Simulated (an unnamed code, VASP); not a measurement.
Two plane-wave programs on Ni

```xyz
3
Lattice="3.7772 0.0000 0.0000 -1.8886 3.2711 0.0000 0.0000 0.0000 2.2844" Properties=species:S:1:pos:R:3 pbc="T T T"
Ni    1.8886    3.2711    2.2844
Ni    0.0000    2.1808    1.1422
Ni    1.8886    1.0904    1.1422
```

Alike in both runs: task single point; functional LDA; k mesh 11 × 11 × 15; occupations fermi-dirac, width 0.05 eV; collinear spin.

```csv
,VASP,unnamed code
version,VASP 6.6.1,unnamed code
potentials or method,"VASP PAW LDA potentials, release 64 (Ni_sv_GW)","plane waves (420 eV) with PAW, scalar-relativistic"
plane-wave cutoff (eV),690,420
valence electrons in the cell,54,54
```

The unnamed code gave:

- pressure (GPa): 24.4
- traceless stress, the component that is largest in VASP (GPa): -1.26
- net moment per atom (μB): 0.50
- size of the moment on the site where the two differ most (μB): 0.52

Task: What did VASP give for the same quantities?

Result: Pressure (GPa): 24.0; traceless stress, the component that is largest in VASP (GPa): -1.64; net moment per atom (μB): 0.48; size of the moment on the site where the two differ most (μB): 0.49.

The unnamed code warns that its potentials were made for another functional, while VASP's fit it. LDA's correlation is that of Perdew and Zunger in VASP and of Perdew and Wang (1992) in the unnamed code. Site moments also hang on the region over which each program counts them.
